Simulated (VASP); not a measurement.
A run of VASP 6.6.1 is set up as follows.

INCAR

```
SYSTEM = MnS
PREC     = Accurate       ! precision mode
ENCUT    = 520            ! plane-wave cutoff, eV
EDIFF    = 1E-6           ! SCF threshold, eV
ISMEAR   = 0              ! smearing method
SIGMA    = 0.05           ! smearing width, eV
LREAL    = .FALSE.        ! projectors in reciprocal space
LASPH    = .TRUE.         ! aspherical terms in the spheres
NELM     = 100            ! most SCF steps
ALGO     = Normal         ! electronic algorithm
ISIF     = 2              ! what is computed and relaxed
LWAVE    = .FALSE.        ! write WAVECAR
LCHARG   = .FALSE.        ! write CHGCAR
GGA      = PE             ! functional
NBANDS   = 16             ! bands
```

KPOINTS

```
Automatic mesh
0
G
  12 12 12
  0 0 0
```

The input POSCAR:

```
MnS
1.0
    0.0000000000      2.5146171022      2.5146171022
    2.5146171022      0.0000000000      2.5146171022
    2.5146171022      2.5146171022      0.0000000000
Mn S
1 1
Direct
    0.0000000000      0.0000000000      0.0000000000
    0.5000000000      0.5000000000      0.5000000000
```

Potentials or basis: VASP PAW PBE potentials, release 64 (Mn_pv, S).

Launch:

```bash
$ cat potpaw_PBE.64/Mn_pv/POTCAR potpaw_PBE.64/S/POTCAR > POTCAR
$ mpirun -np 1 vasp_std > vasp.out
```

Q: What does it give for the pressure?

A: -19.8 GPa.

Caveat: the run has no spin polarisation; semilocal functionals often make such compounds metallic where correlation or magnetic order opens a gap, which also shifts bond lengths. Spin polarisation is off, so any magnetic state and its effect on volume and gap are missing.

Cost: the PBE single point behind this (2 atoms in its input) took 45 s on one MPI rank of Intel Xeon Platinum 8259CL (Skylake/Cascade Lake). The host was shared with other jobs.
